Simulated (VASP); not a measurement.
# BaTiO3 (Pm-3m) in VASP: single point with r2SCAN

Aim: the single point of BaTiO3 with r2SCAN.

Program: VASP 6.6.1. These are calculated values, not measurements. Logs are shortened: lines on timing, memory, paths and dates and some standing lists are left out, and cuts for length are marked.

## (1) The cell of the first run

It takes space group Pm-3m (No. 221, cubic). Conventional cell: a = 4.007 Å, b = 4.007 Å, c = 4.007 Å, α = 90.00°, β = 90.00°, γ = 90.00°. Ba (site symmetry m-3m) has 12 O at 2.83 Å and 8 Ti at 3.47 Å within 3.7 Å. Ti (site symmetry m-3m) has 6 O at 2.00 Å within 2.7 Å. Within 2.7 Å of O (site symmetry 4/mmm) lie 2 Ti at 2.00 Å.

## (2) Single point, r2SCAN

POSCAR reads:

```
BaTiO3
1.0
    4.0072991724      0.0000000000      0.0000000000
    0.0000000000      4.0072991724      0.0000000000
    0.0000000000      0.0000000000      4.0072991724
Ba Ti O
1 1 3
Direct
    0.0000000000      0.0000000000      0.0000000000
    0.5000000000      0.5000000000      0.5000000000
    0.0000000000      0.5000000000      0.5000000000
    0.5000000000      0.5000000000      0.0000000000
    0.5000000000      0.0000000000      0.5000000000
```

INCAR.step1 reads:

```
SYSTEM = BaTiO3
PREC = Accurate ; ENCUT = 1480
ISMEAR = 0 ; SIGMA = 0.05
LREAL = .FALSE. ; LASPH = .TRUE.
NELM = 120 ; NBANDS = 28
GGA = PE ; ALGO = Normal
EDIFF = 1E-5 ; LWAVE = .TRUE.
LCHARG = .FALSE. ; GGA_COMPAT = .FALSE.
```

INCAR.step2 reads:

```
SYSTEM = BaTiO3
PREC = Accurate ; ENCUT = 1480
EDIFF = 1E-6 ; ISMEAR = 0
SIGMA = 0.05 ; LREAL = .FALSE.
LASPH = .TRUE. ; NELM = 120
ALGO = Normal ; ISIF = 2
LWAVE = .FALSE. ; LCHARG = .FALSE.
METAGGA = R2SCAN ; LMIXTAU = .TRUE.
NBANDS = 28 ; ISTART = 1
GGA_COMPAT = .FALSE.
```

KPOINTS reads:

```
Automatic mesh
0
G
  8 8 8
  0 0 0
```

Potentials or basis: VASP PAW PBE potentials, release 64 (Ba_sv, Ti_sv, O_h).

Started as:

```sh
$ cat potpaw_PBE.64/Ba_sv/POTCAR potpaw_PBE.64/Ti_sv/POTCAR potpaw_PBE.64/O_h/POTCAR > POTCAR
$ cp INCAR.step1 INCAR
$ mpirun -np 1 vasp_std > vasp.out
$ cp INCAR.step2 INCAR
$ mpirun -np 1 vasp_std > vasp.out
```

OUTCAR:

```text
SYSTEM = BaTiO3
   PREC = Accurate
   ENCUT = 1480
   EDIFF = 1E-6
   ISMEAR = 0
   LREAL = .FALSE.
   LASPH = .TRUE.
   NELM = 120
   ISIF = 2
   METAGGA = R2SCAN
   ISTART = 1

 ion  position               nearest neighbor table
   1  0.000  0.000  0.000-   3 2.83   4 2.83   5 2.83   3 2.83   5 2.83   3 2.83   4 2.83   3 2.83
                             4 2.83   5 2.83   5 2.83   4 2.83   2 3.47   2 3.47   2 3.47   2 3.47
   2  0.500  0.500  0.500-   3 2.00   4 2.00   5 2.00   4 2.00   5 2.00   3 2.00   1 3.47   1 3.47
                             1 3.47   1 3.47   1 3.47   1 3.47   1 3.47   1 3.47
   3  0.000  0.500  0.500-   2 2.00   2 2.00   1 2.83   1 2.83   1 2.83   1 2.83
   4  0.500  0.500  0.000-   2 2.00   2 2.00   1 2.83   1 2.83   1 2.83   1 2.83
   5  0.500  0.000  0.500-   2 2.00   2 2.00   1 2.83   1 2.83   1 2.83   1 2.83

  LATTYP: Found a simple cubic cell.
 ALAT       =     4.0072991724

  Lattice vectors:

 A1 = (   4.0072991724,   0.0000000000,   0.0000000000)
 A2 = (   0.0000000000,   4.0072991724,   0.0000000000)
 A3 = (   0.0000000000,   0.0000000000,   4.0072991724)

Analysis of symmetry for initial positions (statically):
=====================================================================
 Subroutine PRICEL returns:
 Original cell was already a primitive cell.

 Routine SETGRP: Setting up the symmetry group for a
 simple cubic supercell.

 Subroutine GETGRP returns: Found 48 space group operations
 (whereof 48 operations were pure point group operations)
 out of a pool of 48 trial point group operations.

The static configuration has the point symmetry O_h .

Analysis of symmetry for dynamics (positions and initial velocities):
=====================================================================
 Subroutine PRICEL returns:
 Original cell was already a primitive cell.

 Routine SETGRP: Setting up the symmetry group for a
 simple cubic supercell.

 Subroutine GETGRP returns: Found 48 space group operations
 (whereof 48 operations were pure point group operations)
 out of a pool of 48 trial point group operations.

The dynamic configuration has the point symmetry O_h .

 Subroutine INISYM returns: Found 48 space group operations
 (whereof 48 operations are pure point group operations),
 and found     1 'primitive' translations

----------------------------------------------------------------------------------------

[... 92 lines left out ...]
   ISPIN  =      1    spin polarized calculation?
   LNONCOLLINEAR =      F non collinear calculations
   LSORBIT =      F    spin-orbit coupling
   LASPH  =      T    aspherical Exc in radial PAW
   ENCUT  = 1480.0 eV 108.78 Ry   10.43 a.u.  12.57 12.57 12.57*2*pi/ulx,y,z
   NELM   =    120;   NELMIN=  2; NELMDL=  0     # of ELM steps
   EDIFF  = 0.1E-05   stopping-criterion for ELM
   LREAL  =      F    real-space projection
   EDIFFG = 0.1E-04   stopping-criterion for IOM
   NSW    =      0    number of steps for IOM
   IBRION =     -1    ionic relax: 0-MD 1-quasi-New 2-CG
   NFREE  =      0    steps in history (QN), initial steepest desc. (CG)
   ISIF   =      2    stress and relaxation
   ISYM   =      2    0-nonsym 1-usesym 2-fastsym
   POTIM  = 0.5000    time-step for ionic-motion
   TEBEG  =    0.0;   TEEND  =   0.0 temperature during run
   PSTRESS=    0.0 pullay stress
   NELECT =      40.0000    total number of electrons
   NUPDOWN=      -1.0000    fix difference up-down
   EMIN   =  10.00;   EMAX   =-10.00  energy-range for DOS
   EFERMI =   0.00;   METHOD = LEGACY
   ISMEAR =     0;   SIGMA  =   0.05  broadening in eV -4-tet -1-fermi 0-gaus
   EFERMI_NEDOS =   21; number of points for ismear=-14 and -15
   IALGO  =     38    algorithm
   IMIX   =      4    mixing-type and parameters
     AMIX     =   0.40;   BMIX     =  1.00
     AMIX_MAG =   1.60;   BMIX_MAG =  1.00
  volume/ion in A,a.u.               =      12.87        86.85
  Fermi-wavevector in a.u.,A,eV,Ry     =   1.397150  2.640231 26.558958  1.952028
  Thomas-Fermi vector in A             =   2.520435
   LORBIT       =      0    0 simple, 1 ext, 2 COOP (PROOUT), +10 PAW based schemes
   METAGGA = R2SCAN    functional components
   LHFCALC =     F    Hartree Fock is set to
   AEXX    =    0.0000 exact exchange contribution
   IVDW    =     0    specifies the selected vdW correction
   LEPSILON=     F    determine dielectric tensor
   LRPA    =     F    only Hartree local field effects (RPA)
 non-spin polarized calculation
 Gauss-broadening in eV      SIGMA  =   0.05
  energy-cutoff  :     1480.00
  volume of cell :       64.35
 maximum number of plane-waves:      8385
   NGX = 25   NGY = 25   NGZ = 25

 number of electron      40.0000000 magnetization

 Free energy of the ion-electron system (eV)
  ---------------------------------------------------
  ext. energy  EPLUGINS =         0.00000000
  ---------------------------------------------------
  free energy    TOTEN  =       -74.28029168 eV

  energy without entropy =      -74.28029168  energy(sigma->0) =      -74.28029168

 E-fermi :   4.1741     XC(G=0): -11.9020

 val. band max:        3.8544194431   @ k =   0.5000   0.5000   0.5000
 cond. band min:       5.9885938604   @ k =   0.0000   0.0000   0.0000
 fundamental gap:      2.1341744173
 Fermi energy:         4.1740765284

 k-point     1 :       0.0000    0.0000    0.0000
  band No.  band energies     occupation
      1     -55.0398      2.00000
      2     -30.1960      2.00000
      3     -30.1960      2.00000
      4     -30.1960      2.00000
      5     -21.6190      2.00000
      6     -13.9935      2.00000
[... 733 lines left out ...]
     27      12.6524      0.00000
     28      13.5501      0.00000

 [... further k-points ...]
[... 5 lines left out ...]
  --------------------------------------------------------------------------------------
  -------------------------------------------------------------------------------------
  Total        0.0430426      0.0430426      0.0430426     -0.0000000      0.0000000      0.0000000
  in kB        1.0716523      1.0716523      1.0716523     -0.0000000      0.0000000      0.0000000
  external PRESSURE =       1.0716523 kB  Pullay stress =       0.0000000 kB

 VOLUME and BASIS-vectors are now :
 -----------------------------------------------------------------------------
  energy-cutoff  :     1480.00
  volume of cell :       64.35
      direct lattice vectors                 reciprocal lattice vectors
     4.007299172  0.000000000  0.000000000     0.249544633  0.000000000  0.000000000
     0.000000000  4.007299172  0.000000000     0.000000000  0.249544633  0.000000000
     0.000000000  0.000000000  4.007299172     0.000000000  0.000000000  0.249544633

 POSITION                                       TOTAL-FORCE (eV/Angst)
 -----------------------------------------------------------------------------------
      0.00000      0.00000      0.00000         0.000000      0.000000      0.000000
      2.00365      2.00365      2.00365         0.000000      0.000000      0.000000
      0.00000      2.00365      2.00365         0.000000      0.000000      0.000000
      2.00365      2.00365      0.00000         0.000000      0.000000      0.000000
      2.00365      0.00000      2.00365         0.000000      0.000000      0.000000
 -----------------------------------------------------------------------------------
    total drift:                                0.000000     -0.000000      0.000000

  FREE ENERGIE OF THE ION-ELECTRON SYSTEM (eV)
  ---------------------------------------------------
  free  energy   TOTEN  =       -74.2802916828 eV

  energy  without entropy=      -74.2802916828  energy(sigma->0) =      -74.28029168
```

OUTCAR.step1:

```text
SYSTEM = BaTiO3
   PREC = Accurate
   ENCUT = 1480
   ISMEAR = 0
   LREAL = .FALSE.
   LASPH = .TRUE.
[... 978 lines left out ...]
      0.00000      2.00365      2.00365         0.000000      0.000000      0.000000
      2.00365      2.00365      0.00000         0.000000      0.000000      0.000000
      2.00365      0.00000      2.00365         0.000000      0.000000      0.000000
 -----------------------------------------------------------------------------------
    total drift:                                0.000000     -0.000000      0.000000

  FREE ENERGIE OF THE ION-ELECTRON SYSTEM (eV)
  ---------------------------------------------------
  free  energy   TOTEN  =       -40.0001371274 eV

  energy  without entropy=      -40.0001371274  energy(sigma->0) =      -40.00013713
```

OSZICAR.step1:

```text
N       E                     dE             d eps       ncg     rms          rms(c)
DAV:   1     0.699290375422E+03    0.69929E+03   -0.38180E+04  1960   0.336E+03
DAV:   2     0.797919062384E+02   -0.61950E+03   -0.59349E+03  2040   0.682E+02
DAV:   3    -0.424963543221E+02   -0.12229E+03   -0.11605E+03  2936   0.222E+02
DAV:   4    -0.506602954007E+02   -0.81639E+01   -0.81324E+01  2668   0.548E+01
DAV:   5    -0.509786167052E+02   -0.31832E+00   -0.31804E+00  3032   0.104E+01    0.231E+01
DAV:   6    -0.400864416578E+02    0.10892E+02   -0.57070E+01  2892   0.656E+01    0.986E+00
DAV:   7    -0.401573555173E+02   -0.70914E-01   -0.10381E+01  2708   0.225E+01    0.666E+00
DAV:   8    -0.400027919118E+02    0.15456E+00   -0.67105E-01  2376   0.691E+00    0.370E+00
DAV:   9    -0.400256076130E+02   -0.22816E-01   -0.39680E-01  2852   0.575E+00    0.156E+00
DAV:  10    -0.400060640445E+02    0.19544E-01   -0.14794E-01  2292   0.392E+00    0.698E-01
DAV:  11    -0.400006472048E+02    0.54168E-02   -0.26027E-02  2476   0.101E+00    0.273E-01
DAV:  12    -0.400003983395E+02    0.24887E-03   -0.59190E-03  2468   0.758E-01    0.130E-01
DAV:  13    -0.400001745413E+02    0.22380E-03   -0.58841E-04  2444   0.266E-01    0.567E-02
DAV:  14    -0.400001335804E+02    0.40961E-04   -0.14111E-04  2760   0.112E-01    0.748E-03
DAV:  15    -0.400001371274E+02   -0.35470E-05   -0.23200E-05  2152   0.402E-02
   1 F= -.40000137E+02 E0= -.40000137E+02  d E =-.278584E-20
```

It took 7.4 min on 1 thread of Intel Xeon 6975P-C (Granite Rapids), shared host; peak memory 0.6 GiB.

Results:

```yaml
Free_energy: -74.2803 eV
Pressure: 0.1 GPa
Band_gap_on_the_k_mesh: 2.13 eV (least direct gap 2.29 eV)
```

Caveat: the PAW data sets were made with another functional, which shifts forces and pressure a little; spin-orbit coupling is left out, which moves the levels of the heavy elements. A k mesh can miss the band edges.
